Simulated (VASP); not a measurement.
# Cu6H in VASP: further runs

Cu6H is run at these levels: PBE; tasks: single point.

Program: VASP 6.6.1. These are calculated values, not measurements. Logs are shortened: lines on timing, memory, paths and dates and some standing lists are left out, and cuts for length are marked.

## 1. The cell of the first run

The cell holds a slab with vacuum, 14 atoms: a = 5.133 Å, b = 5.133 Å, c = 21.529 Å, α = 90.00°, β = 90.00°, γ = 90.00°.

## 2. Single point, PBE

Contents of INCAR:

```
SYSTEM = Cu6H
PREC = Accurate ; ENCUT = 520
EDIFF = 1E-7 ; ISMEAR = 0
SIGMA = 0.1 ; LREAL = .FALSE.
LASPH = .TRUE. ; NELM = 60
ALGO = Normal ; ISIF = 2
LWAVE = .FALSE. ; LCHARG = .FALSE.
LDIPOL = .TRUE. ; IDIPOL = 3
DIPOL = 0.5 0.5 0.289 ; GGA = PE
NBANDS = 80
```

Contents of KPOINTS:

```
Automatic mesh
0
G
  5 5 1
  0 0 0
```

Contents of POSCAR:

```
Cu6H
1.0
    5.1332392722      0.0000000000      0.0000000000
    0.0000000000      5.1332392722      0.0000000000
    0.0000000000      0.0000000000     21.5289058579
Cu H
12 2
Direct
    0.2500000000      0.2500000000      0.1857967157
    0.2500000000      0.7500000000      0.1857967157
    0.7500000000      0.2500000000      0.1857967157
    0.7500000000      0.7500000000      0.1857967157
    0.0000000000      0.0000000000      0.2677566944
    0.0000000000      0.5000000000      0.2677566944
    0.5000000000      0.0000000000      0.2677566944
    0.5000000000      0.5000000000      0.2677566944
    0.2500000000      0.2500000000      0.3497114952
    0.2500000000      0.7500000000      0.3497114952
    0.7500000000      0.2500000000      0.3497114952
    0.7500000000      0.7500000000      0.3497114952
    0.1866871516      1.0000000000      0.4152048375
    0.3133128484      1.0000000000      0.4152048375
```

Potentials or basis: VASP PAW PBE potentials, release 64 (Cu, H).

Launch:

```bash
> cat potpaw_PBE.64/Cu/POTCAR potpaw_PBE.64/H/POTCAR > POTCAR
> mpirun -np 1 vasp_std > vasp.out
```

OUTCAR:

```text
SYSTEM = Cu6H
   PREC = Accurate
   ENCUT = 520
   EDIFF = 1E-7
   ISMEAR = 0
   LREAL = .FALSE.
   LASPH = .TRUE.
   NELM = 60
   ISIF = 2
   GGA = PE

 ion  position               nearest neighbor table
   1  0.250  0.250  0.186-   5 2.53   6 2.53   7 2.53   8 2.53   2 2.57   3 2.57   2 2.57   3 2.57

   2  0.250  0.750  0.186-   5 2.53   6 2.53   7 2.53   8 2.53   1 2.57   4 2.57   1 2.57   4 2.57

   3  0.750  0.250  0.186-   5 2.53   6 2.53   7 2.53   8 2.53   1 2.57   4 2.57   4 2.57   1 2.57
[... 15 lines left out ...]
  11  0.750  0.250  0.350-   5 2.53   6 2.53   7 2.53   8 2.53   9 2.57  12 2.57  12 2.57   9 2.57

  12  0.750  0.750  0.350-   5 2.53   6 2.53   7 2.53   8 2.53  10 2.57  11 2.57  11 2.57  10 2.57

  13  0.187  0.000  0.415-  14 0.65
  14  0.313  0.000  0.415-  13 0.65

  LATTYP: Found a simple tetragonal cell.
 ALAT       =     5.1332392722
 C/A-ratio  =     4.1940195491

  Lattice vectors:

 A1 = (   5.1332392722,   0.0000000000,   0.0000000000)
 A2 = (   0.0000000000,   5.1332392722,   0.0000000000)
 A3 = (   0.0000000000,   0.0000000000,  21.5289058579)

Analysis of symmetry for initial positions (statically):
=====================================================================
 Subroutine PRICEL returns:
 Original cell was already a primitive cell.

 Routine SETGRP: Setting up the symmetry group for a
 simple tetragonal supercell.

 Subroutine GETGRP returns: Found  4 space group operations
 (whereof  2 operations were pure point group operations)
 out of a pool of 16 trial point group operations.

The static configuration has the point symmetry C_1h.
 The point group associated with its full space group is C_2v.

Analysis of symmetry for dynamics (positions and initial velocities):
=====================================================================
 Subroutine PRICEL returns:
 Original cell was already a primitive cell.

 Routine SETGRP: Setting up the symmetry group for a
 simple tetragonal supercell.

 Subroutine GETGRP returns: Found  4 space group operations
 (whereof  2 operations were pure point group operations)
 out of a pool of 16 trial point group operations.

The dynamic configuration has the point symmetry C_1h.
 The point group associated with its full space group is C_2v.

 Subroutine INISYM returns: Found  4 space group operations
 (whereof  2 operations are pure point group operations),
 and found     1 'primitive' translations

----------------------------------------------------------------------------------------

                                     Primitive cell

  volume of cell :     567.2898

  direct lattice vectors                    reciprocal lattice vectors
     5.133239272  0.000000000  0.000000000     0.194808764  0.000000000  0.000000000
     0.000000000  5.133239272  0.000000000     0.000000000  0.194808764  0.000000000
     0.000000000  0.000000000 21.528905858     0.000000000  0.000000000  0.046449179

  length of vectors
     5.133239272  5.133239272 21.528905858     0.194808764  0.194808764  0.046449179

  position of ions in fractional coordinates (direct lattice)
     0.250000000  0.250000000  0.185796716
     0.250000000  0.750000000  0.185796716
     0.750000000  0.250000000  0.185796716
     0.750000000  0.750000000  0.185796716
     0.000000000  0.000000000  0.267756694
     0.000000000  0.500000000  0.267756694
     0.500000000  0.000000000  0.267756694
     0.500000000  0.500000000  0.267756694
     0.250000000  0.250000000  0.349711495
     0.250000000  0.750000000  0.349711495
     0.750000000  0.250000000  0.349711495
     0.750000000  0.750000000  0.349711495
     0.186687152  0.000000000  0.415204837
     0.313312848  0.000000000  0.415204837

  ion indices of the primitive-cell ions
   primitive index   ion index
                 1           1
                 2           2
                 3           3
                 4           4
                 5           5
                 6           6
                 7           7
                 8           8
                 9           9
                10          10
                11          11
                12          12
                13          13
                14          14

----------------------------------------------------------------------------------------

 KPOINTS: Automatic mesh

Automatic generation of k-mesh.
 Grid dimensions read from file:
 generate k-points for:    5    5    1

 Generating k-lattice:

  Cartesian coordinates                     Fractional coordinates (reciprocal lattice)
     0.038961753  0.000000000  0.000000000     0.200000000  0.000000000  0.000000000
     0.000000000  0.038961753  0.000000000     0.000000000  0.200000000  0.000000000
     0.000000000  0.000000000  0.046449179     0.000000000  0.000000000  1.000000000

  Length of vectors
     0.038961753  0.038961753  0.046449179

  Shift w.r.t. Gamma in fractional coordinates (k-lattice)
     0.000000000  0.000000000  0.000000000

 Subroutine IBZKPT returns following result:
 ===========================================

 Found      9 irreducible k-points:

 Following reciprocal coordinates:
            Coordinates               Weight
  0.000000  0.000000  0.000000      1.000000
  0.200000  0.000000  0.000000      2.000000
  0.000000  0.200000  0.000000      2.000000
  0.400000  0.000000  0.000000      2.000000
  0.000000  0.400000  0.000000      2.000000
  0.200000  0.200000  0.000000      4.000000
  0.400000  0.200000  0.000000      4.000000
 -0.200000  0.400000  0.000000      4.000000
  0.400000  0.400000  0.000000      4.000000
   k-points           NKPTS =      9   k-points in BZ     NKDIM =      9   number of bands    NBANDS=     80
   number of dos      NEDOS =    301   number of ions     NIONS =     14
   total plane-waves  NPLWV = 256000
   dimension x,y,z NGX =    40 NGY =   40 NGZ =  160
   dimension x,y,z NGXF=    80 NGYF=   80 NGZF=  320
   ions per type =              12   2
   NGX,Y,Z   is equivalent  to a cutoff of  12.95, 12.95, 12.36 a.u.
   NGXF,Y,Z  is equivalent  to a cutoff of  25.91, 25.91, 24.71 a.u.
 SYSTEM =  Cu6H
   PREC   = accura    normal or accurate (medium, high low for compatibility)
   ISTART =      0    job   : 0-new  1-cont  2-samecut
   ICHARG =      2    charge: 1-file 2-atom 10-const
   ISPIN  =      1    spin polarized calculation?
   LNONCOLLINEAR =      F non collinear calculations
   LSORBIT =      F    spin-orbit coupling
   LASPH  =      T    aspherical Exc in radial PAW
   ENCUT  =  520.0 eV  38.22 Ry    6.18 a.u.   9.54  9.54 40.03*2*pi/ulx,y,z
   NELM   =     60;   NELMIN=  2; NELMDL= -5     # of ELM steps
   EDIFF  = 0.1E-06   stopping-criterion for ELM
   LREAL  =      F    real-space projection
   EDIFFG = 0.1E-05   stopping-criterion for IOM
   NSW    =      0    number of steps for IOM
   IBRION =     -1    ionic relax: 0-MD 1-quasi-New 2-CG
   NFREE  =      0    steps in history (QN), initial steepest desc. (CG)
   ISIF   =      2    stress and relaxation
   ISYM   =      2    0-nonsym 1-usesym 2-fastsym
   POTIM  = 0.5000    time-step for ionic-motion
   TEBEG  =    0.0;   TEEND  =   0.0 temperature during run
   PSTRESS=    0.0 pullay stress
   NELECT =     134.0000    total number of electrons
   NUPDOWN=      -1.0000    fix difference up-down
   EMIN   =  10.00;   EMAX   =-10.00  energy-range for DOS
   EFERMI =   0.00;   METHOD = LEGACY
   ISMEAR =     0;   SIGMA  =   0.10  broadening in eV -4-tet -1-fermi 0-gaus
   EFERMI_NEDOS =   21; number of points for ismear=-14 and -15
   IALGO  =     38    algorithm
   IMIX   =      4    mixing-type and parameters
     AMIX     =   0.40;   BMIX     =  1.00
     AMIX_MAG =   1.60;   BMIX_MAG =  1.00
  volume/ion in A,a.u.               =      40.52       273.45
  Fermi-wavevector in a.u.,A,eV,Ry     =   1.011987  1.912377 13.933957  1.024117
  Thomas-Fermi vector in A             =   2.145069
   LORBIT       =      0    0 simple, 1 ext, 2 COOP (PROOUT), +10 PAW based schemes
   GGA     = PE    functional components
   LHFCALC =     F    Hartree Fock is set to
   AEXX    =    0.0000 exact exchange contribution
   IVDW    =     0    specifies the selected vdW correction
   LEPSILON=     F    determine dielectric tensor
   LRPA    =     F    only Hartree local field effects (RPA)
 non-spin polarized calculation
 Gauss-broadening in eV      SIGMA  =   0.10
  energy-cutoff  :      520.00
  volume of cell :      567.29
 maximum number of plane-waves:     15381
 NGX is ok and might be reduce to    40

 number of electron     133.9999769 magnetization

 dipolmoment           0.000000      0.000000     -0.095825 electrons x Angstroem

 Free energy of the ion-electron system (eV)
  ---------------------------------------------------
  ext. energy  EPLUGINS =         0.00000000
  ---------------------------------------------------
  free energy    TOTEN  =       -45.93322842 eV

  energy without entropy =      -45.92247915  energy(sigma->0) =      -45.92785379

 E-fermi :  -1.0011     XC(G=0):  -4.1691

 val. band max:       -1.0906450331   @ k =   0.0000   0.2000   0.0000
 cond. band min:      -0.9107046043   @ k =   0.0000   0.0000   0.0000
 fundamental gap:      0.1799404288
 Fermi energy:        -1.0010863188

 k-point     1 :       0.0000    0.0000    0.0000
  band No.  band energies     occupation
      1     -11.3697      2.00000
      2      -9.3138      2.00000
      3      -6.7495      2.00000
      4      -5.9591      2.00000
      5      -5.9589      2.00000
      6      -5.7305      2.00000
[... 727 lines left out ...]
     78       4.5266      0.00000
     79       4.6731      0.00000
 [bands above 79 left out]

------------------------ aborting loop because EDIFF is reached ----------------------------------------

 vacuum level on the upper side and lower side of the slab       (xc-potential included)        -0.396         0.241

  FORCE on cell =-STRESS in cart. coord.  units (eV):
  Direction    XX          YY          ZZ          XY          YZ          ZX
  --------------------------------------------------------------------------------------
  -------------------------------------------------------------------------------------
  Total        2.0401548     -3.3003878      1.2026828      0.0000000      0.0000000      0.0000000
  in kB        5.7619399     -9.3211733      3.3966962      0.0000000      0.0000000      0.0000000
  external PRESSURE =      -0.0541791 kB  Pullay stress =       0.0000000 kB

 VOLUME and BASIS-vectors are now :
 -----------------------------------------------------------------------------
  energy-cutoff  :      520.00
  volume of cell :      567.29
      direct lattice vectors                 reciprocal lattice vectors
     5.133239272  0.000000000  0.000000000     0.194808764  0.000000000  0.000000000
     0.000000000  5.133239272  0.000000000     0.000000000  0.194808764  0.000000000
     0.000000000  0.000000000 21.528905858     0.000000000  0.000000000  0.046449179

 POSITION                                       TOTAL-FORCE (eV/Angst)
 -----------------------------------------------------------------------------------
      1.28331      1.28331      4.00000        -0.000000     -0.025066     -0.005899
      1.28331      3.84993      4.00000        -0.000000      0.025066     -0.005899
      3.84993      1.28331      4.00000         0.000000     -0.014142      0.021686
      3.84993      3.84993      4.00000         0.000000      0.014142      0.021686
      0.00000      0.00000      5.76451        -0.058737      0.000000     -0.146910
      0.00000      2.56662      5.76451         0.096815      0.000000      0.060157
      2.56662      0.00000      5.76451         0.058737      0.000000     -0.146910
      2.56662      2.56662      5.76451        -0.096815      0.000000      0.060157
      1.28331      1.28331      7.52891         0.000000      0.419212     -0.208035
      1.28331      3.84993      7.52891         0.000000     -0.419212     -0.208035
      3.84993      1.28331      7.52891         0.000000      0.137806     -0.122258
      3.84993      3.84993      7.52891         0.000000     -0.137806     -0.122258
      0.95831      0.00000      8.93891        -6.498354      0.000000      0.401259
      1.60831      0.00000      8.93891         6.498354      0.000000      0.401259
 -----------------------------------------------------------------------------------
    total drift:                               -0.000000      0.000000     -0.001598

  FREE ENERGIE OF THE ION-ELECTRON SYSTEM (eV)
  ---------------------------------------------------
  free  energy   TOTEN  =       -45.9332284187 eV

  energy  without entropy=      -45.9224791538  energy(sigma->0) =      -45.92785379

 vacuum level on the upper side and lower side of the slab         2.665         3.317
```

It took 14 min on 1 thread of Intel Xeon 6975P-C (Granite Rapids), shared host; peak memory 0.67 GiB.

What came out:

```yaml
Free_energy: -45.9332 eV
Largest_force: 6.511 eV/Å
Band_gap_on_the_k_mesh: zero (bands 67 and 68 overlap by 0.90 eV)
```

Forces on the atoms (eV/Å):
```
Cu   0.000 -0.025 -0.006
Cu   0.000  0.025 -0.006
Cu   0.000 -0.014  0.022
Cu   0.000  0.014  0.022
Cu  -0.059  0.000 -0.147
Cu   0.097  0.000  0.060
Cu   0.059  0.000 -0.147
Cu  -0.097  0.000  0.060
Cu   0.000  0.419 -0.208
Cu   0.000 -0.419 -0.208
Cu   0.000  0.138 -0.122
Cu   0.000 -0.138 -0.122
H   -6.498  0.000  0.401
H    6.498  0.000  0.401
```

[end of part 1 of 2]

The gap in the log of VASP goes by the Fermi energy; the results here count the filled bands.